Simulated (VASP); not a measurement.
Set up this calculation in VASP 6.6.1, as the native input.

| Item | Value |
| --- | --- |
| Task | single point |
| Functional | PBE |
| Dispersion | D3(BJ) |
| Potentials or basis | VASP PAW PBE potentials, release 64 (C) |
| Cutoff | 520 eV |
| k mesh | 21 × 21 × 1 |
| Occupations | gaussian, width 0.1 eV |
| Spin | no spin polarisation |
| Dipole correction | yes |
| Further INCAR settings | ALGO = Normal; EDIFF = 1e-06; NBANDS = 11; NELMDL = -8 |

The structure of C lies in POSCAR:

```
C
1.0
    2.6630000000      0.0000000000      0.0000000000
   -1.3315000000      2.3062256503      0.0000000000
    0.0000000000      0.0000000000     28.0000000000
C
2
Direct
    0.3333333333      0.6666666667      0.5153035714
    0.6666666667      0.3333333333      0.4846964286
```

These files were run (other wordings do the same):

INCAR

```
SYSTEM = C
PREC     = Accurate       ! precision mode
ENCUT    = 520            ! plane-wave cutoff, eV
EDIFF    = 1E-6           ! SCF threshold, eV
ISMEAR   = 0              ! smearing method
SIGMA    = 0.1            ! smearing width, eV
LREAL    = .FALSE.        ! projectors in reciprocal space
LASPH    = .TRUE.         ! aspherical terms in the spheres
NELM     = 120            ! most SCF steps
ALGO     = Normal         ! electronic algorithm
ISIF     = 2              ! what is computed and relaxed
LWAVE    = .FALSE.        ! write WAVECAR
LCHARG   = .TRUE.         ! write CHGCAR
LDIPOL   = .TRUE.       
IDIPOL   = 3            
DIPOL    = 0.5 0.5 0.500
GGA      = PE             ! functional
IVDW     = 12             ! dispersion correction
LELF     = .TRUE.         ! ELF
LVHAR    = .TRUE.       
LVACPOTAV= .TRUE.       
NBANDS   = 11             ! bands
GGA_COMPAT= .FALSE.      
NELMDL   = -8
```

KPOINTS

```
regular mesh
0
G
  21 21 1
  0 0 0
```

Potentials or basis: VASP PAW PBE potentials, release 64 (C).

Launch:

```console
$ cat potpaw_PBE.64/C/POTCAR > POTCAR
$ mpirun -np 1 vasp_std > vasp.out
```

It gave:

```
Largest force              : 9.646 eV/Å
Band gap on the k mesh     : zero (bands 4 and 5 overlap by 1.52 eV)
Dispersion energy per atom : -0.079 eV
```

Run time: 3.7 min on 1 thread of Intel(R) Xeon(R) Processor (Emerald Rapids), on a shared host, peak memory 0.31 GiB.
